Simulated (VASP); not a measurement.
Write the native input for VASP 6.6.1 that does the following.

```
Task                   : single point
Functional             : PBEsol
Potentials or basis    : VASP PAW PBE potentials, release 64 (Mg)
Cutoff                 : 520 eV
k mesh                 : 1 × 1 × 1
Occupations            : gaussian, width 0.005 eV
Spin                   : no spin polarisation
Dipole correction      : no
Further INCAR settings : ALGO = Normal; EDIFF = 1e-06; NBANDS = 7; ISYM = 0; NELMDL = -8
```

The structure of Mg lies in POSCAR:

```
Mg
1.0
   15.0000000000      0.0000000000      0.0000000000
    0.0000000000     15.5000000000      0.0000000000
    0.0000000000      0.0000000000     16.0000000000
Mg
1
Direct
    0.5000000000      0.5000000000      0.5000000000
```

These files were run (other wordings do the same):

INCAR

```
ALGO = Normal
EDIFF = 1E-6
ENCUT = 520
GGA = PS
GGA_COMPAT = False
ISIF = 2
ISMEAR = 0
ISYM = 0
LASPH = True
LCHARG = True
LELF = True
LREAL = False
LVHAR = True
LWAVE = False
NBANDS = 7
NELM = 120
NELMDL = -8
PREC = Accurate
SIGMA = 0.005
```

KPOINTS

```
k-points
0
Gamma
  1 1 1
```

Potentials or basis: VASP PAW PBE potentials, release 64 (Mg).

Launch:

```bash
$ cat potpaw_PBE.64/Mg/POTCAR > POTCAR
$ mpirun -np 1 vasp_gam > vasp.out
```

It gave:

```json
{"Gap between the frontier levels": "3.37 eV"}
```

Wall time 4.1 min on 1 thread of Intel Xeon 8259CL, on a shared host, peak memory 2 GiB.
